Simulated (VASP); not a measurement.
LaB6: single point with PBE

LaB6:

```
La B
1.0
     4.18453    0.00000    0.00000
     0.00000    4.18453    0.00000
     0.00000    0.00000    4.18453
La B
1 6
Direct
  0.00000 0.00000 0.00000
  0.19750 0.50000 0.50000
  0.50000 0.19750 0.50000
  0.80250 0.50000 0.50000
  0.50000 0.80250 0.50000
  0.50000 0.50000 0.19750
  0.50000 0.50000 0.80250
```

```yaml
Program: VASP 6.6.1
Task: single point
Functional: PBE
Potentials_or_basis: VASP PAW PBE potentials, release 64 (La, B)
Cutoff: 500 eV
k_mesh: 7 × 7 × 7
Occupations: gaussian, width 0.1 eV
Spin: no spin polarisation
```

```yaml
Pressure: -4.0 GPa
Largest_force: 0.619 eV/Å
Band_gap_on_the_k_mesh: zero (an odd number of electrons rules out a gap without spin polarisation)
```

Forces on the atoms (eV/Å):
```
La   0.000  0.000  0.000
B    0.619  0.000  0.000
B    0.000  0.619  0.000
B   -0.619  0.000  0.000
B    0.000 -0.619  0.000
B    0.000  0.000  0.619
B    0.000  0.000 -0.619
```

Levels at points of the mesh, in eV from the Fermi level:
| k point | band 11 | band 12 | band 13 | band 14 | band 15 | band 16 | band 17 | band 18 |
| --- | --- | --- | --- | --- | --- | --- | --- | --- |
| (0.00, 0.00, 0.00) | -7.01 | -1.76 | -1.76 | -1.76 | 0.15 | 0.15 | 0.15 | 1.43 |

Wall time 33 s on 1 thread of Intel Xeon 8481C, with other jobs on the host, peak memory 0.2 GiB.

Caveat: the cell stands under tension; spin-orbit coupling is left out, which moves the levels of the heavy elements; an odd number of electrons without spin polarisation forces a metal; a magnetic or distorted state may lie lower.
